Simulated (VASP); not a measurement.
# ScAu3 (Fm-3m) in VASP: further runs

Runs on ScAu3. Level: LDA. Tasks: single point.

All numbers are computed with VASP 6.6.1; they aren't measurements. Logs are shortened: lines on timing, memory, paths and dates and some standing lists are left out, and cuts for length are marked.

## 1. The cell of the first run

The structure is cubic, space group Fm-3m (No. 225). Conventional cell: a = 6.629 Å, b = 6.629 Å, c = 6.629 Å, α = 90.00°, β = 90.00°, γ = 90.00°. Within 3.8 Å of Sc (site symmetry m-3m) lie 14 Au at 2.87 to 3.31 Å. Within 3.8 Å of Au (site symmetry -43m) lie 4 Sc at 2.87 Å and 10 Au at 2.87 to 3.31 Å. Within 3.8 Å of Au (site symmetry m-3m) lie 8 Au at 2.87 Å and 6 Sc at 3.31 Å.

## 2. Single point, LDA

INCAR reads:

```
PREC = Accurate ; ENCUT = 500
EDIFF = 1E-6 ; ISMEAR = -1
SIGMA = 0.05 ; LREAL = False
LASPH = True ; NELM = 120
ALGO = Normal ; ISIF = 2
LWAVE = False ; LCHARG = True
LELF = True ; LVHAR = True
NBANDS = 30 ; GGA_COMPAT = False
```

KPOINTS reads:

```
Automatic mesh
0
Gamma
  7 7 7
```

POSCAR reads:

```
ScAu3
1.0
    0.0000000000      3.3144900000      3.3144900000
    3.3144900000      0.0000000000      3.3144900000
    3.3144900000      3.3144900000      0.0000000000
Sc Au
1 3
Direct
    0.0000000000      0.0000000000      0.0000000000
    0.2500000000      0.2500000000      0.2500000000
    0.7500000000      0.7500000000      0.7500000000
    0.5000000000      0.5000000000      0.5000000000
```

Potentials or basis: VASP PAW LDA potentials, release 64 (Sc_sv, Au).

Launch:

```
$ cat potpaw_LDA.64/Sc_sv/POTCAR potpaw_LDA.64/Au/POTCAR > POTCAR
$ mpirun -np 1 vasp_std > vasp.out
```

OUTCAR:

```text
PREC = Accurate
   ENCUT = 500
   EDIFF = 1E-6
   ISMEAR = -1
   LREAL = False
   LASPH = True
   NELM = 120
   ISIF = 2

 ion  position               nearest neighbor table
   1  0.000  0.000  0.000-   3 2.87   3 2.87   3 2.87   2 2.87   3 2.87   2 2.87   2 2.87   2 2.87
                             4 3.31   4 3.31   4 3.31   4 3.31   4 3.31   4 3.31
   2  0.250  0.250  0.250-   1 2.87   1 2.87   1 2.87   1 2.87   4 2.87   4 2.87   4 2.87   4 2.87
                             3 3.31   3 3.31   3 3.31   3 3.31   3 3.31   3 3.31
   3  0.750  0.750  0.750-   4 2.87   4 2.87   4 2.87   1 2.87   4 2.87   1 2.87   1 2.87   1 2.87
                             2 3.31   2 3.31   2 3.31   2 3.31   2 3.31   2 3.31
   4  0.500  0.500  0.500-   2 2.87   2 2.87   2 2.87   2 2.87   3 2.87   3 2.87   3 2.87   3 2.87
                             1 3.31   1 3.31   1 3.31   1 3.31   1 3.31   1 3.31

  LATTYP: Found a face centered cubic cell.
 ALAT       =     6.6289800000

  Lattice vectors:

 A1 = (   0.0000000000,   3.3144900000,   3.3144900000)
 A2 = (   3.3144900000,   0.0000000000,   3.3144900000)
 A3 = (   3.3144900000,   3.3144900000,   0.0000000000)

Analysis of symmetry for initial positions (statically):
=====================================================================
 Subroutine PRICEL returns:
 Original cell was already a primitive cell.

 Routine SETGRP: Setting up the symmetry group for a
 face centered cubic supercell.

 Subroutine GETGRP returns: Found 48 space group operations
 (whereof 48 operations were pure point group operations)
 out of a pool of 48 trial point group operations.

The static configuration has the point symmetry O_h .

Analysis of symmetry for dynamics (positions and initial velocities):
=====================================================================
 Subroutine PRICEL returns:
 Original cell was already a primitive cell.

 Routine SETGRP: Setting up the symmetry group for a
 face centered cubic supercell.

 Subroutine GETGRP returns: Found 48 space group operations
 (whereof 48 operations were pure point group operations)
 out of a pool of 48 trial point group operations.

The dynamic configuration has the point symmetry O_h .

 Subroutine INISYM returns: Found 48 space group operations
 (whereof 48 operations are pure point group operations),
 and found     1 'primitive' translations

----------------------------------------------------------------------------------------

                                     Primitive cell

  volume of cell :      72.8249

  direct lattice vectors                    reciprocal lattice vectors
     0.000000000  3.314490000  3.314490000    -0.150852771  0.150852771  0.150852771
     3.314490000  0.000000000  3.314490000     0.150852771 -0.150852771  0.150852771
     3.314490000  3.314490000  0.000000000     0.150852771  0.150852771 -0.150852771

  length of vectors
     4.687396710  4.687396710  4.687396710     0.261284663  0.261284663  0.261284663

  position of ions in fractional coordinates (direct lattice)
     0.000000000  0.000000000  0.000000000
     0.250000000  0.250000000  0.250000000
     0.750000000  0.750000000  0.750000000
     0.500000000  0.500000000  0.500000000

  ion indices of the primitive-cell ions
   primitive index   ion index
                 1           1
                 2           2
                 3           3
                 4           4

----------------------------------------------------------------------------------------

 KPOINTS: Automatic mesh

Automatic generation of k-mesh.
 Grid dimensions read from file:
 generate k-points for:    7    7    7

 Generating k-lattice:

  Cartesian coordinates                     Fractional coordinates (reciprocal lattice)
    -0.021550396  0.021550396  0.021550396     0.142857143  0.000000000  0.000000000
     0.021550396 -0.021550396  0.021550396     0.000000000  0.142857143  0.000000000
     0.021550396  0.021550396 -0.021550396     0.000000000  0.000000000  0.142857143

  Length of vectors
     0.037326380  0.037326380  0.037326380

  Shift w.r.t. Gamma in fractional coordinates (k-lattice)
     0.000000000  0.000000000  0.000000000

 Subroutine IBZKPT returns following result:
 ===========================================

 Found     20 irreducible k-points:

 Following reciprocal coordinates:
            Coordinates               Weight
  0.000000  0.000000  0.000000      1.000000
  0.142857  0.000000  0.000000      8.000000
  0.285714  0.000000  0.000000      8.000000
  0.428571  0.000000  0.000000      8.000000
  0.142857  0.142857  0.000000      6.000000
  0.285714  0.142857  0.000000     24.000000
[... 12 lines left out ...]
 -0.428571  0.428571  0.142857     24.000000
 -0.285714  0.428571  0.142857     24.000000
   k-points           NKPTS =     20   k-points in BZ     NKDIM =     20   number of bands    NBANDS=     30
   number of dos      NEDOS =    301   number of ions     NIONS =      4
   total plane-waves  NPLWV =  46656
   dimension x,y,z NGX =    36 NGY =   36 NGZ =   36
   dimension x,y,z NGXF=    72 NGYF=   72 NGZF=   72
   ions per type =               1   3
   NGX,Y,Z   is equivalent  to a cutoff of  12.77, 12.77, 12.77 a.u.
   NGXF,Y,Z  is equivalent  to a cutoff of  25.54, 25.54, 25.54 a.u.
 SYSTEM =  unknown system
   PREC   = accura    normal or accurate (medium, high low for compatibility)
   ISTART =      0    job   : 0-new  1-cont  2-samecut
   ICHARG =      2    charge: 1-file 2-atom 10-const
   ISPIN  =      1    spin polarized calculation?
   LNONCOLLINEAR =      F non collinear calculations
   LSORBIT =      F    spin-orbit coupling
   LASPH  =      T    aspherical Exc in radial PAW
   ENCUT  =  500.0 eV  36.75 Ry    6.06 a.u.   8.55  8.55  8.55*2*pi/ulx,y,z
   NELM   =    120;   NELMIN=  2; NELMDL= -5     # of ELM steps
   EDIFF  = 0.1E-05   stopping-criterion for ELM
   LREAL  =      F    real-space projection
   EDIFFG = 0.1E-04   stopping-criterion for IOM
   NSW    =      0    number of steps for IOM
   IBRION =     -1    ionic relax: 0-MD 1-quasi-New 2-CG
   NFREE  =      0    steps in history (QN), initial steepest desc. (CG)
   ISIF   =      2    stress and relaxation
   ISYM   =      2    0-nonsym 1-usesym 2-fastsym
   POTIM  = 0.5000    time-step for ionic-motion
   TEBEG  =    0.0;   TEEND  =   0.0 temperature during run
   PSTRESS=    0.0 pullay stress
   NELECT =      44.0000    total number of electrons
   NUPDOWN=      -1.0000    fix difference up-down
   EMIN   =  10.00;   EMAX   =-10.00  energy-range for DOS
   EFERMI =   0.00;   METHOD = LEGACY
   ISMEAR =    -1;   SIGMA  =   0.05  broadening in eV -4-tet -1-fermi 0-gaus
   EFERMI_NEDOS =   21; number of points for ismear=-14 and -15
   IALGO  =     38    algorithm
   IMIX   =      4    mixing-type and parameters
     AMIX     =   0.40;   BMIX     =  1.00
     AMIX_MAG =   1.60;   BMIX_MAG =  1.00
  volume/ion in A,a.u.               =      18.21       122.86
  Fermi-wavevector in a.u.,A,eV,Ry     =   1.383988  2.615358 26.060912  1.915423
  Thomas-Fermi vector in A             =   2.508534
   LORBIT       =      0    0 simple, 1 ext, 2 COOP (PROOUT), +10 PAW based schemes
   GGA     = CA    functional components
   LHFCALC =     F    Hartree Fock is set to
   AEXX    =    0.0000 exact exchange contribution
   IVDW    =     0    specifies the selected vdW correction
   LEPSILON=     F    determine dielectric tensor
   LRPA    =     F    only Hartree local field effects (RPA)
 non-spin polarized calculation
  energy-cutoff  :      500.00
  volume of cell :       72.82
 maximum number of plane-waves:      1868
 NGX is ok and might be reduce to    36

 number of electron      43.9999999 magnetization

 Free energy of the ion-electron system (eV)
  ---------------------------------------------------
  ext. energy  EPLUGINS =         0.00000000
  ---------------------------------------------------
  free energy    TOTEN  =       -22.46201569 eV

  energy without entropy =      -22.44845706  energy(sigma->0) =      -22.45523638

 E-fermi :   7.9266     XC(G=0): -12.3206

 val. band max:        7.9027523492   @ k =   0.1429   0.0000   0.0000
 cond. band min:       8.1355739779   @ k =  -0.4286   0.2857   0.1429
 fundamental gap:      0.2328216286
 Fermi energy:         7.9265758024

 k-point     1 :       0.0000    0.0000    0.0000
  band No.  band energies     occupation
      1     -41.4993      2.00000
      2     -20.4652      2.00000
      3     -20.4652      2.00000
      4     -20.4652      2.00000
      5      -1.0151      2.00000
      6       1.6487      2.00000
[... 22 lines left out ...]
     29      13.8636      0.00000
     30      13.8636      0.00000

 k-point     2 :       0.1429    0.0000    0.0000
  band No.  band energies     occupation
      1     -41.4992      2.00000
      2     -20.4668      2.00000
      3     -20.4652      2.00000
      4     -20.4652      2.00000
      5      -0.7567      2.00000
      6       1.7687      2.00000
[... 22 lines left out ...]
     29      13.9732      0.00000
     30      13.9732      0.00000

 k-point     3 :       0.2857    0.0000    0.0000
  band No.  band energies     occupation
      1     -41.4989      2.00000
      2     -20.4703      2.00000
      3     -20.4654      2.00000
      4     -20.4654      2.00000
      5      -0.0438      2.00000
      6       2.0933      2.00000
[... 22 lines left out ...]
     29      14.0396      0.00000
     30      14.0445      0.00000

 k-point     4 :       0.4286    0.0000    0.0000
  band No.  band energies     occupation
      1     -41.4987      2.00000
      2     -20.4731      2.00000
      3     -20.4655      2.00000
      4     -20.4655      2.00000
      5       0.8799      2.00000
      6       2.2223      2.00000
[... 22 lines left out ...]
     29      13.7601      0.00000
     30      14.1570      0.00000

 k-point     5 :       0.1429    0.1429    0.0000
  band No.  band energies     occupation
      1     -41.4992      2.00000
      2     -20.4673      2.00000
      3     -20.4652      2.00000
      4     -20.4652      2.00000
      5      -0.6707      2.00000
      6       1.7830      2.00000
[... 22 lines left out ...]
     29      13.2832      0.00000
     30      13.8515      0.00000
[... 394 lines left out ...]
     29      13.1401      0.00000
     30      13.9056      0.00000

 k-point    18 :      -0.4286    0.2857    0.1429
  band No.  band energies     occupation
      1     -41.4986      2.00000
      2     -20.4716      2.00000
      3     -20.4680      2.00000
      4     -20.4657      2.00000
      5       1.1501      2.00000
      6       1.7429      2.00000
[... 22 lines left out ...]
     29      13.3948      0.00000
     30      14.6410      0.00000

 k-point    19 :      -0.4286    0.4286    0.1429
  band No.  band energies     occupation
      1     -41.4985      2.00000
      2     -20.4728      2.00000
      3     -20.4671      2.00000
      4     -20.4657      2.00000
      5       1.3503      2.00000
      6       1.4887      2.00000
[... 22 lines left out ...]
     29      13.6037      0.00000
     30      14.0790      0.00000

 k-point    20 :      -0.2857    0.4286    0.1429
  band No.  band energies     occupation
      1     -41.4985      2.00000
      2     -20.4708      2.00000
      3     -20.4693      2.00000
      4     -20.4658      2.00000
      5       1.3945      2.00000
      6       1.6948      2.00000
[... 22 lines left out ...]
     29      13.8444      0.00000
     30      15.7102      0.00000

------------------------ aborting loop because EDIFF is reached ----------------------------------------

  FORCE on cell =-STRESS in cart. coord.  units (eV):
  Direction    XX          YY          ZZ          XY          YZ          ZX
  --------------------------------------------------------------------------------------
  -------------------------------------------------------------------------------------
  Total       -3.5368528     -3.5368528     -3.5368528     -0.0000000     -0.0000000     -0.0000000
  in kB      -77.8121540    -77.8121540    -77.8121540     -0.0000000     -0.0000000     -0.0000000
  external PRESSURE =     -77.8121540 kB  Pullay stress =       0.0000000 kB

 VOLUME and BASIS-vectors are now :
 -----------------------------------------------------------------------------
  energy-cutoff  :      500.00
  volume of cell :       72.82
      direct lattice vectors                 reciprocal lattice vectors
     0.000000000  3.314490000  3.314490000    -0.150852771  0.150852771  0.150852771
     3.314490000  0.000000000  3.314490000     0.150852771 -0.150852771  0.150852771
     3.314490000  3.314490000  0.000000000     0.150852771  0.150852771 -0.150852771

 POSITION                                       TOTAL-FORCE (eV/Angst)
 -----------------------------------------------------------------------------------
      0.00000      0.00000      0.00000        -0.000000     -0.000000     -0.000000
      1.65725      1.65725      1.65725         0.000000      0.000000      0.000000
      4.97174      4.97174      4.97174        -0.000000     -0.000000     -0.000000
      3.31449      3.31449      3.31449        -0.000000     -0.000000     -0.000000
 -----------------------------------------------------------------------------------
    total drift:                                0.000000      0.000000      0.000000

  FREE ENERGIE OF THE ION-ELECTRON SYSTEM (eV)
  ---------------------------------------------------
  free  energy   TOTEN  =       -22.4620156858 eV

  energy  without entropy=      -22.4484570650  energy(sigma->0) =      -22.45523638
```

It took 51 s on 1 thread of Intel Xeon (Emerald Rapids), shared host; peak memory 0.2 GiB.

What came out:

```yaml
Free_energy: -22.4620 eV
Pressure: -7.8 GPa
Band_gap_on_the_k_mesh: zero (bands 22 and 23 overlap by 1.76 eV)
```

Caveat: the cell stands under tension; spin-orbit coupling is left out, which moves the levels of the heavy elements.

[end of part 1 of 2]

The gap in the log of VASP goes by the Fermi energy; the results here count the filled bands.